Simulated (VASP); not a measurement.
# Ga3P (R3m) in VASP: single point with PBE

Aim: the single point of Ga3P with PBE.

All numbers are computed with VASP 6.6.1; they aren't measurements. Logs are shortened: lines on timing, memory, paths and dates and some standing lists are left out, and cuts for length are marked.

## (1) The cell of the first run

The structure is trigonal, space group R3m (No. 160). The conventional cell has a = 7.664 Å, b = 7.664 Å, c = 4.407 Å, α = 90.00°, β = 90.00°, γ = 120.00°. Ga (site symmetry m) has 2 P at 2.65 to 2.66 Å and 4 Ga at 2.66 Å within 3.5 Å. Within 3.5 Å of P (site symmetry 3m) lie 6 Ga at 2.65 to 2.66 Å.

The cell was generated, and may not be a known phase.

## (2) Single point, PBE

INCAR reads:

```
SYSTEM = Ga3P
PREC = Accurate
ENCUT = 500
EDIFF = 1E-6
ISMEAR = 0
SIGMA = 0.2
LREAL = .FALSE.
LASPH = .TRUE.
NELM = 120
ALGO = Normal
ISIF = 2
LWAVE = .FALSE.
LCHARG = .FALSE.
GGA = PE
NBANDS = 30
GGA_COMPAT = .FALSE.
```

KPOINTS reads:

```
Automatic mesh
0
G
  5 5 5
  0 0 0
```

POSCAR reads:

```
Ga3P
1.0
    3.8318746513      2.2123338631      1.4690444668
   -3.8318746513      2.2123338631      1.4690444668
    0.0000000000     -4.4246677212      1.4690444743
Ga P
3 1
Direct
    0.5066508090      0.0029789606      0.5066508090
    0.5066508090      0.5066508090      0.0029789606
    0.0029789606      0.5066508090      0.5066508090
    0.0076193815      0.0076193815      0.0076193815
```

Potentials or basis: VASP PAW PBE potentials, release 64 (Ga_d, P).

Command:

```
$ cat potpaw_PBE.64/Ga_d/POTCAR potpaw_PBE.64/P/POTCAR > POTCAR
$ mpirun -np 1 vasp_std > vasp.out
```

OUTCAR:

```text
SYSTEM = Ga3P
   PREC = Accurate
   ENCUT = 500
   EDIFF = 1E-6
   ISMEAR = 0
   LREAL = .FALSE.
   LASPH = .TRUE.
   NELM = 120
   ISIF = 2
   GGA = PE

 ion  position               nearest neighbor table
   1  0.507  0.003  0.507-   4 2.65   2 2.66   2 2.66   3 2.66   3 2.66   4 2.66
   2  0.507  0.507  0.003-   4 2.65   1 2.66   3 2.66   1 2.66   3 2.66   4 2.66
   3  0.003  0.507  0.507-   4 2.65   2 2.66   2 2.66   1 2.66   1 2.66   4 2.66
   4  0.008  0.008  0.008-   3 2.65   1 2.65   2 2.65   3 2.66   1 2.66   2 2.66

  LATTYP: Found a trigonal (rhomboedric) cell.
 ALAT       =     4.6621643161
 COS(alpha) =    -0.3510686960

  Lattice vectors:

 A1 = (   3.8318746513,   2.2123338631,   1.4690444668)
 A2 = (  -3.8318746513,   2.2123338631,   1.4690444668)
 A3 = (   0.0000000000,  -4.4246677212,   1.4690444743)

Analysis of symmetry for initial positions (statically):
=====================================================================
 Subroutine PRICEL returns:
 Original cell was already a primitive cell.

 Routine SETGRP: Setting up the symmetry group for a
 trigonal (rhombohedral) supercell.

 Subroutine GETGRP returns: Found  6 space group operations
 (whereof  6 operations were pure point group operations)
 out of a pool of 12 trial point group operations.

The static configuration has the point symmetry C_3v.

Analysis of symmetry for dynamics (positions and initial velocities):
=====================================================================
 Subroutine PRICEL returns:
 Original cell was already a primitive cell.

 Routine SETGRP: Setting up the symmetry group for a
 trigonal (rhombohedral) supercell.

 Subroutine GETGRP returns: Found  6 space group operations
 (whereof  6 operations were pure point group operations)
 out of a pool of 12 trial point group operations.

The dynamic configuration has the point symmetry C_3v.

 Subroutine INISYM returns: Found  6 space group operations
 (whereof  6 operations are pure point group operations),
 and found     1 'primitive' translations

----------------------------------------------------------------------------------------

                                     Primitive cell

  volume of cell :      74.7219

  direct lattice vectors                    reciprocal lattice vectors
     3.831874651  2.212333863  1.469044467     0.130484435  0.075335224  0.226904862
    -3.831874651  2.212333863  1.469044467    -0.130484435  0.075335224  0.226904862
     0.000000000 -4.424667721  1.469044474     0.000000000 -0.150670447  0.226904863
[... 83 lines left out ...]
   LREAL  =      F    real-space projection
   EDIFFG = 0.1E-04   stopping-criterion for IOM
   NSW    =      0    number of steps for IOM
   IBRION =     -1    ionic relax: 0-MD 1-quasi-New 2-CG
   NFREE  =      0    steps in history (QN), initial steepest desc. (CG)
   ISIF   =      2    stress and relaxation
   ISYM   =      2    0-nonsym 1-usesym 2-fastsym
   POTIM  = 0.5000    time-step for ionic-motion
   TEBEG  =    0.0;   TEEND  =   0.0 temperature during run
   PSTRESS=    0.0 pullay stress
   NELECT =      44.0000    total number of electrons
   NUPDOWN=      -1.0000    fix difference up-down
   EMIN   =  10.00;   EMAX   =-10.00  energy-range for DOS
   EFERMI =   0.00;   METHOD = LEGACY
   ISMEAR =     0;   SIGMA  =   0.20  broadening in eV -4-tet -1-fermi 0-gaus
   EFERMI_NEDOS =   21; number of points for ismear=-14 and -15
   IALGO  =     38    algorithm
   IMIX   =      4    mixing-type and parameters
     AMIX     =   0.40;   BMIX     =  1.00
     AMIX_MAG =   1.60;   BMIX_MAG =  1.00
  volume/ion in A,a.u.               =      18.68       126.06
  Fermi-wavevector in a.u.,A,eV,Ry     =   1.372176  2.593036 25.617943  1.882866
  Thomas-Fermi vector in A             =   2.497806
   LORBIT       =      0    0 simple, 1 ext, 2 COOP (PROOUT), +10 PAW based schemes
   GGA     = PE    functional components
   LHFCALC =     F    Hartree Fock is set to
   AEXX    =    0.0000 exact exchange contribution
   IVDW    =     0    specifies the selected vdW correction
   LEPSILON=     F    determine dielectric tensor
   LRPA    =     F    only Hartree local field effects (RPA)
 non-spin polarized calculation
 Gauss-broadening in eV      SIGMA  =   0.20
  energy-cutoff  :      500.00
  volume of cell :       74.72
 maximum number of plane-waves:      1907
 NGX is ok and might be reduce to    36
   NGX = 17   NGY = 17   NGZ = 17

 number of electron      43.9999995 magnetization

 Free energy of the ion-electron system (eV)
  ---------------------------------------------------
  ext. energy  EPLUGINS =         0.00000000
  ---------------------------------------------------
  free energy    TOTEN  =       -13.52691977 eV

  energy without entropy =      -13.46238264  energy(sigma->0) =      -13.49465120

 E-fermi :   5.5423     XC(G=0): -10.7834

 val. band max:        5.5179362098   @ k =  -0.4000   0.2000   0.2000
 cond. band min:       5.5778459084   @ k =  -0.4000   0.4000   0.4000
 fundamental gap:      0.0599096987
 Fermi energy:         5.5422701773

 k-point     1 :       0.0000    0.0000    0.0000
  band No.  band energies     occupation
      1      -9.5268      2.00000
      2      -9.5268      2.00000
      3      -9.4104      2.00000
      4      -9.3749      2.00000
      5      -9.3749      2.00000
      6      -9.3677      2.00000
[... 616 lines left out ...]
     29      14.1524      0.00000
     30      15.0134      0.00000

------------------------ aborting loop because EDIFF is reached ----------------------------------------

  FORCE on cell =-STRESS in cart. coord.  units (eV):
  Direction    XX          YY          ZZ          XY          YZ          ZX
  --------------------------------------------------------------------------------------
  -------------------------------------------------------------------------------------
  Total       -0.0123612     -0.0123612     -0.2881393      0.0000000     -0.0000000      0.0000000
  in kB       -0.2650478     -0.2650478     -6.1782430      0.0000000     -0.0000000      0.0000000
  external PRESSURE =      -2.2361129 kB  Pullay stress =       0.0000000 kB

 VOLUME and BASIS-vectors are now :
 -----------------------------------------------------------------------------
  energy-cutoff  :      500.00
  volume of cell :       74.72
      direct lattice vectors                 reciprocal lattice vectors
     3.831874651  2.212333863  1.469044467     0.130484435  0.075335224  0.226904862
    -3.831874651  2.212333863  1.469044467    -0.130484435  0.075335224  0.226904862
     0.000000000 -4.424667721  1.469044474     0.000000000 -0.150670447  0.226904863

 POSITION                                       TOTAL-FORCE (eV/Angst)
 -----------------------------------------------------------------------------------
      1.93001     -1.11429      1.49296        -0.003370      0.001946      0.001125
      0.00000      2.22858      1.49296         0.000000     -0.003891      0.001125
     -1.93001     -1.11429      1.49296         0.003370      0.001946      0.001125
      0.00000      0.00000      0.03358         0.000000     -0.000000     -0.003375
 -----------------------------------------------------------------------------------
    total drift:                                0.000000      0.000000     -0.000634

  FREE ENERGIE OF THE ION-ELECTRON SYSTEM (eV)
  ---------------------------------------------------
  free  energy   TOTEN  =       -13.5269197662 eV

  energy  without entropy=      -13.4623826369  energy(sigma->0) =      -13.49465120
```

OSZICAR:

```text
N       E                     dE             d eps       ncg     rms          rms(c)
DAV:   1     0.302298362338E+03    0.30230E+03   -0.20898E+04  1170   0.251E+03
DAV:   2     0.240455466500E+02   -0.27825E+03   -0.26899E+03  1176   0.509E+02
DAV:   3    -0.123086001596E+02   -0.36354E+02   -0.35655E+02  1308   0.139E+02
DAV:   4    -0.136227792166E+02   -0.13142E+01   -0.13005E+01  1332   0.276E+01
DAV:   5    -0.136635723573E+02   -0.40793E-01   -0.40700E-01  1412   0.448E+00    0.355E+00
DAV:   6    -0.135275061870E+02    0.13607E+00   -0.54934E-01  1566   0.750E+00    0.211E+00
DAV:   7    -0.135270841802E+02    0.42201E-03   -0.45827E-02  1316   0.129E+00    0.109E+00
DAV:   8    -0.135269504763E+02    0.13370E-03   -0.10568E-02  1602   0.543E-01    0.153E-01
DAV:   9    -0.135268399450E+02    0.11053E-03   -0.15415E-03  1346   0.241E-01    0.884E-02
DAV:  10    -0.135269191308E+02   -0.79186E-04   -0.28367E-04  1290   0.163E-01    0.145E-02
DAV:  11    -0.135269197076E+02   -0.57676E-06   -0.39218E-05  1392   0.756E-02    0.764E-03
DAV:  12    -0.135269197662E+02   -0.58601E-07   -0.47378E-06  1250   0.153E-02
   1 F= -.13526920E+02 E0= -.13494651E+02  d E =-.645371E-01
```

stdout:

```text
POSCAR found type information on POSCAR GaP
 POSCAR found :  2 types and       4 ions
 scaLAPACK will be used
 LDA part: xc-table for (Slater+PW92), standard interpolation
 POSCAR, INCAR and KPOINTS ok, starting setup
 FFT: planning ... GRIDC
 FFT: planning ... GRID_SOFT
 FFT: planning ... GRID
 WAVECAR not read
 entering main loop
```

Run time: 40 s. Hardware: 1 thread of Intel Xeon (Emerald Rapids), shared host; peak memory 0.21 GiB.

What came out:

* Free energy: -13.5269 eV
* Pressure: -0.2 GPa
* Largest force: 0.004 eV/Å
* Band gap on the k mesh: zero (bands 22 and 23 overlap by 1.52 eV)

Forces on the atoms (eV/Å):
```
Ga  -0.003  0.002  0.001
Ga   0.000 -0.004  0.001
Ga   0.003  0.002  0.001
P    0.000  0.000 -0.003
```

The gap in the log of VASP goes by the Fermi energy; the results here count the filled bands.